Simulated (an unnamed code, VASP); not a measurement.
Two plane-wave programs on GeAs5

```xyz
6
Lattice="5.7628 0.0000 0.0000 -2.8814 4.9907 0.0000 0.0000 0.0000 4.6904" Properties=species:S:1:pos:R:3 pbc="T T T"
Ge    0.0000    0.0000    0.0000
As    0.0000    3.3271    0.0000
As    2.8814    1.6636    0.0000
As    2.8814    0.0000    2.3452
As    1.4407    2.4954    2.3452
As   -1.4407    2.4954    2.3452
```

Change from the starting cell: species swapped into the SrAg5 type (P6/mmm, No. 191).

Alike in both runs: task relaxation of cell and atoms; functional PBE; k mesh 6 × 6 × 8; occupations gaussian, width 0.1 eV; no spin polarisation.

```csv
,VASP,unnamed code
version,VASP 6.6.1,unnamed code
potentials or method,"VASP PAW PBE potentials, release 64 (Ge_d, As)","scalar-relativistic, plane waves, PAW"
plane-wave cutoff (eV),600,420
valence electrons in the cell,39,89
```

```csv
,VASP,unnamed code,unnamed code less VASP
"gap on the k mesh at the Fermi level, each at its own relaxed structure (eV)",none,none,-
relaxed volume (Å³/atom),21.30,21.26,-0.042
relaxed length of the cell vector where the two differ most in proportion (Å),5.052,5.047,-0.0043
```

A gap of «none» marks a metal or a gap that the smearing closes. VASP's potentials hold 39 valence electrons a cell and the unnamed code's 89, so a difference there can come from the potentials and not from the codes.

Run times:

|  | VASP | unnamed code |
| --- | --- | --- |
| wall time | not given | 67 s |
| run on | 1 core | 1 thread |
| processor | virtual AMD Turin | Intel Xeon 6975P-C (Granite Rapids) |
| launch command | `mpirun -np 1 vasp_std > vasp.out` | `dft run input.yaml --threads 1 --pin off --max-ram 2560MiB --backend cpu --events-out ev --progress --plain --runs-dir out` |

Each time is that of a single run on a shared host, so it is rough. The unnamed code's time covers its whole relaxation, of 7 steps. The unnamed code was a development build.
